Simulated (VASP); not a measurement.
Set up this calculation in VASP 6.6.1, as the native input.

| Property | Result |
| --- | --- |
| Task | single point |
| Functional | PBE |
| Potentials or basis | VASP PAW PBE potentials, release 64 (Sn_d, O) |
| Cutoff | 520 eV |
| k mesh | 12 × 12 × 10 |
| Occupations | fermi-dirac, width 0.05 eV |
| Spin | no spin polarisation |
| Dipole correction | no |
| Further INCAR settings | ALGO = Normal; EDIFF = 1e-06; NBANDS = 28 |

The structure of SnO lies in POSCAR:

```
SnO
1.0
    3.7731052721      0.0000000000      0.0000000000
    0.0000000000      3.7731052721      0.0000000000
    0.0000000000      0.0000000000      4.8083104305
Sn O
2 2
Direct
    0.5000000000      0.0000000000      0.2453720926
    0.0000000000      0.5000000000      0.7546279074
    0.0000000000      0.0000000000      0.0000000000
    0.5000000000      0.5000000000      0.0000000000
```

The input as run:

INCAR

```
SYSTEM = SnO
PREC     = Accurate       ! precision mode
ENCUT    = 520            ! plane-wave cutoff, eV
EDIFF    = 1E-6           ! SCF threshold, eV
ISMEAR   = -1             ! smearing method
SIGMA    = 0.05           ! smearing width, eV
LREAL    = .FALSE.        ! projectors in reciprocal space
LASPH    = .TRUE.         ! aspherical terms in the spheres
NELM     = 80             ! most SCF steps
ALGO     = Normal         ! electronic algorithm
ISIF     = 2              ! what is computed and relaxed
LWAVE    = .FALSE.        ! write WAVECAR
LCHARG   = .FALSE.        ! write CHGCAR
GGA      = PE             ! functional
NBANDS   = 28             ! bands
```

KPOINTS

```
regular mesh
0
G
  12 12 10
  0 0 0
```

Potentials or basis: VASP PAW PBE potentials, release 64 (Sn_d, O).

The run is started by

```bash
$ cat potpaw_PBE.64/Sn_d/POTCAR potpaw_PBE.64/O/POTCAR > POTCAR
$ mpirun -np 1 vasp_std > vasp.out
```

Results of the run:

- Pressure: 4.5 GPa
- Largest force: 0.085 eV/Å
- Band gap on the k mesh: zero (bands 20 and 21 overlap by 0.29 eV)

Caveat: the cell stands under pressure; semilocal functionals underestimate gaps, and a narrow one can read as zero; spin-orbit coupling is left out, which moves the levels of the heavy elements.

It took 5.6 min on 1 thread of AMD EPYC (Zen 3), on a shared host, peak memory 0.34 GiB.
